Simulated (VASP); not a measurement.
Here is a VASP 6.6.1 calculation.

The input INCAR:

```
SYSTEM = ZrO2
PREC = Accurate ; ENCUT = 600
EDIFF = 1E-6 ; ISMEAR = 0
SIGMA = 0.05 ; LREAL = .False.
LASPH = .True. ; NELM = 120
ALGO = Normal ; ISIF = 2
LWAVE = .False. ; LCHARG = .True.
LELF = .True. ; LVHAR = .True.
NBANDS = 33 ; GGA_COMPAT = .False.
```

Contents of KPOINTS:

```
regular mesh
0
Gamma
  8 8 8
  0 0 0
```

The input POSCAR:

```
ZrO2
1.0
   -1.9853619451      1.9853619451      5.2898374275
    1.9853619451     -1.9853619451      5.2898374275
    1.9853619451      1.9853619451     -5.2898374275
Zr O
2 4
Direct
    0.0003499873      0.0003499873      0.0000000000
    0.7496500127      0.2496500127      0.5000000000
    0.8042993763      0.8042993763      0.0000000000
    0.2070431273      0.2070431273      0.0000000000
    0.9457006237      0.4457006237      0.5000000000
    0.5429568727      0.0429568727      0.5000000000
```

Potentials or basis: VASP PAW LDA potentials, release 64 (Zr_sv, O).

Command:

```console
$ cat potpaw_LDA.64/Zr_sv/POTCAR potpaw_LDA.64/O/POTCAR > POTCAR
$ mpirun -np 1 vasp_std > vasp.out
```

What does it give for the pressure?

0.9 GPa.

What does it give for the band gap on the k mesh?

3.85 eV (least direct gap 4.02 eV).

What does it give for the largest force?

0.948 eV/Å.

Stress tensor (GPa, compression positive):
```
-1.16  0.00  0.00
 0.00  2.78  0.00
 0.00  0.00  1.16
```

Caveat: the cell differs from its parent crystal (atoms displaced along a vibrational mode). A k mesh can miss the band edges.

The LDA single point behind this (6 atoms in its input) took 17 min of wall time on one MPI rank of virtual AMD Turin. The host was shared, so the time is rough.
